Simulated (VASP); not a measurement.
# Si14Ni16As (a cell with a defect) in VASP: single point with PBE

Aim: the single point of Si14Ni16As (a cell with a defect) with PBE.

Everything below comes from runs of VASP 6.6.1. Logs are shortened: lines on timing, memory, paths and dates and some standing lists are left out, and cuts for length are marked.

### 1 The cell of the first run

The cell holds a defect, 31 atoms: a = 8.324 Å, b = 8.324 Å, c = 8.324 Å, α = 103.76°, β = 131.83°, γ = 95.47°.

### 2 Single point, PBE

The input, INCAR:

```
SYSTEM = Si14Ni16As
ALGO     = Normal         ! electronic algorithm
EDIFF    = 1E-6           ! SCF threshold, eV
ENCUT    = 520            ! plane-wave cutoff, eV
GGA      = PE             ! functional
GGA_COMPAT= .False.      
ISIF     = 2              ! what is computed and relaxed
ISMEAR   = 1              ! smearing method
LASPH    = .True.         ! aspherical terms in the spheres
LCHARG   = .False.        ! write CHGCAR
LREAL    = Auto         
LWAVE    = .False.        ! write WAVECAR
NBANDS   = 132            ! bands
NELM     = 120            ! most SCF steps
PREC     = Accurate       ! precision mode
SIGMA    = 0.1            ! smearing width, eV
```

The input, KPOINTS:

```
k-points
0
Gamma
  2 2 2
  0 0 0
```

The input, POSCAR:

```
Si14Ni16As
1.0
   -5.1384092200      3.3970616600      5.5985036000
    5.1384092200     -3.3970616600      5.5985036000
    5.1384092200      3.3970616600     -5.5985036000
Si As Ni
14 1 16
Direct
    0.1675170600      0.2002920200      0.7856246400
    0.1654801000      0.7074181000      0.2919980000
    0.6682470000      0.2020009900      0.2851650700
    0.3272096800      0.2936526500      0.2166551300
    0.8292300500      0.2900227200      0.7145568300
    0.8213184700      0.7892969200      0.2210824600
    0.3307090900      0.1091551000      0.5385404300
    0.3324286100      0.6181368400      0.0364793900
    0.8268923300      0.1160629300      0.0311673800
    0.8328846900      0.6174043100      0.5322387700
    0.1697956600      0.3858775900      0.4650086100
    0.1790749100      0.8891724800      0.9603667900
    0.6623409100      0.3708508600      0.9638446700
    0.6780359500      0.8908968800      0.4711816000
    0.6596029000      0.7036581600      0.7914891000
    0.4663173500      0.0915093000      0.8796705500
    0.4664061300      0.5971629800      0.3788201800
    0.9681921300      0.0958868500      0.3754966100
    0.9678567700      0.5981279000      0.8808539600
    0.0307933600      0.4015563400      0.1187806100
    0.0285927200      0.8999449500      0.6162100200
    0.5303967200      0.3928227900      0.6196843700
    0.5360219300      0.9006028500      0.1289205900
    0.0314914200      0.4095129900      0.6298158200
    0.0386445200      0.9135030900      0.1289972000
    0.5250562600      0.4073668800      0.1344378900
    0.5336475100      0.9105566500      0.6248575200
    0.4653642800      0.0868435200      0.3705632900
    0.4701735900      0.5738574700      0.8748226100
    0.9704434600      0.0893515600      0.8737372600
    0.9560989200      0.5781497300      0.3541391500
```

Potentials or basis: VASP PAW PBE potentials, release 64 (Si, As, Ni).

Command:

```console
$ cat potpaw_PBE.64/Si/POTCAR potpaw_PBE.64/As/POTCAR potpaw_PBE.64/Ni/POTCAR > POTCAR
$ mpirun -np 1 vasp_std > vasp.out
```

OUTCAR:

```text
SYSTEM = Si14Ni16As
   EDIFF = 1E-6
   ENCUT = 520
   GGA = PE
   ISIF = 2
   ISMEAR = 1
   LASPH = .True.
   LREAL = Auto
   NELM = 120
   PREC = Accurate

 ion  position               nearest neighbor table
   1  0.168  0.200  0.786-  21 2.27  26 2.32  24 2.34  30 2.39  16 2.41  18 2.43   5 2.69   4 2.71
                             7 3.14
   2  0.165  0.707  0.292-  20 2.32  27 2.32  25 2.33  31 2.36  19 2.44  17 2.44   6 2.71   7 3.06

   3  0.668  0.202  0.285-  23 2.28  26 2.31  24 2.33  16 2.39  18 2.41  28 2.43   5 2.70   4 2.73
                             9 3.15
   4  0.327  0.294  0.217-  17 2.30  30 2.30  28 2.32  26 2.36  22 2.38  20 2.38   1 2.71   3 2.73
                            11 3.10  12 3.11
   5  0.829  0.290  0.715-  30 2.30  28 2.32  19 2.33  22 2.38  20 2.38  24 2.43   1 2.69   3 2.70
                            14 3.05
   6  0.821  0.789  0.221-  31 2.28  21 2.31  29 2.32  18 2.33  23 2.33  25 2.61  15 2.70   2 2.71
                            14 3.02
   7  0.331  0.109  0.539-  28 2.29  16 2.31  18 2.32  27 2.36  25 2.39  22 2.41  13 2.66  11 2.76
                             2 3.06   1 3.14
   8  0.332  0.618  0.036-  29 2.27  17 2.33  19 2.34  23 2.37  26 2.41  24 2.41  12 2.70  14 2.74
[... 5 lines left out ...]
  11  0.170  0.386  0.465-  24 2.30  20 2.33  22 2.33  31 2.37  29 2.38  18 2.43   9 2.72   7 2.76
                             4 3.10
  12  0.179  0.889  0.960-  23 2.26  21 2.27  25 2.34  30 2.40  28 2.40  19 2.50   8 2.70  10 2.71
                             4 3.11
  13  0.662  0.371  0.964-  26 2.33  31 2.33  29 2.34  16 2.35  22 2.35  20 2.36   9 2.60   7 2.66

  14  0.678  0.891  0.471-  27 2.26  23 2.27  21 2.28  30 2.37  28 2.39  17 2.48  10 2.71   8 2.74
                             6 3.02   5 3.05
  15  0.660  0.704  0.791-  27 2.35  22 2.36  29 2.37  25 2.39  17 2.47  19 2.47   6 2.70
  16  0.466  0.092  0.880-   7 2.31   9 2.31  13 2.35   3 2.39   1 2.41  21 2.68  23 2.70  27 2.70
                            26 2.71
  17  0.466  0.597  0.379-   4 2.30   8 2.33  10 2.36   2 2.44  15 2.47  14 2.48  26 2.61  27 2.64
                            20 2.69  22 2.75
  18  0.968  0.096  0.375-   7 2.32   9 2.32   6 2.33   3 2.41  11 2.43   1 2.43  25 2.67  24 2.68
                            23 2.69  21 2.70
  19  0.968  0.598  0.881-   5 2.33   8 2.34  10 2.37   2 2.44  15 2.47  12 2.50  25 2.65  24 2.68
                            20 2.68  22 2.72
  20  0.031  0.402  0.119-   2 2.32  11 2.33  13 2.36   4 2.38   5 2.38   9 2.41  31 2.61  30 2.65
                            19 2.68  17 2.69
  21  0.029  0.900  0.616-  12 2.27   1 2.27  14 2.28   6 2.31  10 2.38  16 2.68  30 2.69  18 2.70
                            31 2.73
  22  0.530  0.393  0.620-  11 2.33  13 2.35  15 2.36   4 2.38   5 2.38   7 2.41  28 2.61  29 2.66
                            19 2.72  17 2.75
  23  0.536  0.901  0.129-  12 2.26  14 2.27   3 2.28   6 2.33   8 2.37  28 2.66  18 2.69  16 2.70
                            29 2.76
  24  0.031  0.410  0.630-  11 2.30   3 2.33   1 2.34  10 2.41   8 2.41   5 2.43  29 2.67  19 2.68
                            18 2.68  31 2.72
  25  0.039  0.914  0.129-   2 2.33  12 2.34  15 2.39   7 2.39   9 2.43   6 2.61  28 2.62  19 2.65
                            30 2.65  18 2.67
[... 208 lines left out ...]
   IALGO  =     38    algorithm
   IMIX   =      4    mixing-type and parameters
     AMIX     =   0.40;   BMIX     =  1.00
     AMIX_MAG =   1.60;   BMIX_MAG =  1.00
  volume/ion in A,a.u.               =      12.61        85.09
  Fermi-wavevector in a.u.,A,eV,Ry     =   1.353685  2.558093 24.932168  1.832463
  Thomas-Fermi vector in A             =   2.480920
   LORBIT       =      0    0 simple, 1 ext, 2 COOP (PROOUT), +10 PAW based schemes
   GGA     = PE    functional components
   LHFCALC =     F    Hartree Fock is set to
   AEXX    =    0.0000 exact exchange contribution
   IVDW    =     0    specifies the selected vdW correction
   LEPSILON=     F    determine dielectric tensor
   LRPA    =     F    only Hartree local field effects (RPA)
 non-spin polarized calculation
 Methfessel and Paxton  Order N= 1 SIGMA  =   0.10
  energy-cutoff  :      520.00
  volume of cell :      390.90
 maximum number of plane-waves:     10543
 NGX is ok and might be reduce to    64
   NGX = 31   NGY = 31   NGZ = 31

 number of electron     221.0000005 magnetization

 Free energy of the ion-electron system (eV)
  ---------------------------------------------------
  ext. energy  EPLUGINS =         0.00000000
  ---------------------------------------------------
  free energy    TOTEN  =      -181.65774945 eV

  energy without entropy =     -181.65815415  energy(sigma->0) =     -181.65788435

 E-fermi :   9.5555     XC(G=0): -12.0135

 val. band max:        9.5447143740   @ k =   0.0000   0.5000   0.0000
 cond. band min:       9.5721401709   @ k =   0.5000   0.5000   0.0000
 fundamental gap:      0.0274257969
 Fermi energy:         9.5555016326

 k-point     1 :       0.0000    0.0000    0.0000
  band No.  band energies     occupation
      1      -3.3537      2.00000
      2      -2.1005      2.00000
      3      -1.1980      2.00000
      4      -0.4129      2.00000
      5       0.0648      2.00000
      6       0.2690      2.00000
[... 989 lines left out ...]
    121      12.1243      0.00000
    122      12.2504      0.00000
 [bands above 122 left out]

------------------------ aborting loop because EDIFF is reached ----------------------------------------

  FORCE on cell =-STRESS in cart. coord.  units (eV):
  Direction    XX          YY          ZZ          XY          YZ          ZX
  --------------------------------------------------------------------------------------
  -------------------------------------------------------------------------------------
  Total        3.9327564     -6.1019736     -1.4372486      0.6981475     -0.4414505      0.7453533
  in kB       16.1192026    -25.0101810     -5.8908559      2.8614998     -1.8093748      3.0549823
  external PRESSURE =      -4.9272781 kB  Pullay stress =       0.0000000 kB

 VOLUME and BASIS-vectors are now :
 -----------------------------------------------------------------------------
  energy-cutoff  :      520.00
  volume of cell :      390.90
      direct lattice vectors                 reciprocal lattice vectors
    -5.138409220  3.397061660  5.598503600     0.000000000  0.147186024  0.089309579
     5.138409220 -3.397061660  5.598503600     0.097306380  0.000000000  0.089309579
     5.138409220  3.397061660 -5.598503600     0.097306380  0.147186024  0.000000000

 POSITION                                       TOTAL-FORCE (eV/Angst)
 -----------------------------------------------------------------------------------
      4.20527      2.55748     -2.33914        -0.092761     -0.060770     -0.004481
      4.28510     -0.84906      3.25217         0.088525      0.052777      0.021037
     -0.93047      2.55259      3.27559        -0.016059      0.045596     -0.205661
      0.94083      0.84999      2.26296        -0.018973      0.086730      0.167660
      0.90102      4.25911      2.26569         0.000925     -0.079988      0.495387
      0.97147      0.85981      7.77931        -0.047381      0.073047      0.657596
[... 23 lines left out ...]
     -0.03779      5.96126      1.04165         0.022902      0.000800      0.076815
     -0.12235      2.48695      6.60685         0.003739      0.143473      0.048232
 -----------------------------------------------------------------------------------
    total drift:                               -0.010388      0.008643     -0.009889

  FREE ENERGIE OF THE ION-ELECTRON SYSTEM (eV)
  ---------------------------------------------------
  free  energy   TOTEN  =      -181.6577494546 eV

  energy  without entropy=     -181.6581541529  energy(sigma->0) =     -181.65788435
```

Run time: 32 min. Hardware: 1 thread of Intel Xeon 8259CL, shared host; peak memory 0.74 GiB.

What came out:

- Free energy: -181.6577 eV
- Pressure: -0.5 GPa
- Largest force: 0.663 eV/Å
- Band gap on the k mesh: zero (an odd number of electrons rules out a gap without spin polarisation)

Forces in eV/Å, atoms in the order of the input:
```
Si  -0.093 -0.061 -0.004
Si   0.089  0.053  0.021
Si  -0.016  0.046 -0.206
Si  -0.019  0.087  0.168
Si   0.001 -0.080  0.495
Si  -0.047  0.073  0.658
Si  -0.180 -0.187 -0.120
Si   0.150 -0.104  0.058
Si  -0.162  0.242 -0.203
Si   0.175  0.188  0.081
Si  -0.143 -0.019 -0.416
Si   0.089  0.019 -0.569
Si   0.128 -0.020 -0.104
Si  -0.080 -0.071 -0.463
As   0.079 -0.181  0.133
Ni  -0.024  0.006  0.203
Ni  -0.062 -0.070  0.190
Ni  -0.075 -0.027 -0.083
Ni  -0.100  0.058  0.222
Ni   0.336 -0.059 -0.198
Ni  -0.081 -0.008  0.045
Ni   0.311  0.048 -0.215
Ni  -0.183  0.043  0.049
Ni  -0.014 -0.010  0.041
Ni  -0.016  0.004 -0.139
Ni  -0.156 -0.041  0.152
Ni   0.018  0.012 -0.169
Ni   0.002  0.010  0.215
Ni   0.046 -0.094  0.035
Ni   0.023  0.001  0.077
Ni   0.004  0.143  0.048
```

Caveat: the k points lie up to 0.54 Å⁻¹ apart, too coarse for converged energies and pressures of a metal; an odd number of electrons without spin polarisation forces a metal; a magnetic or distorted state may lie lower.

The gap in the log of VASP goes by the Fermi energy; the results here count the filled bands.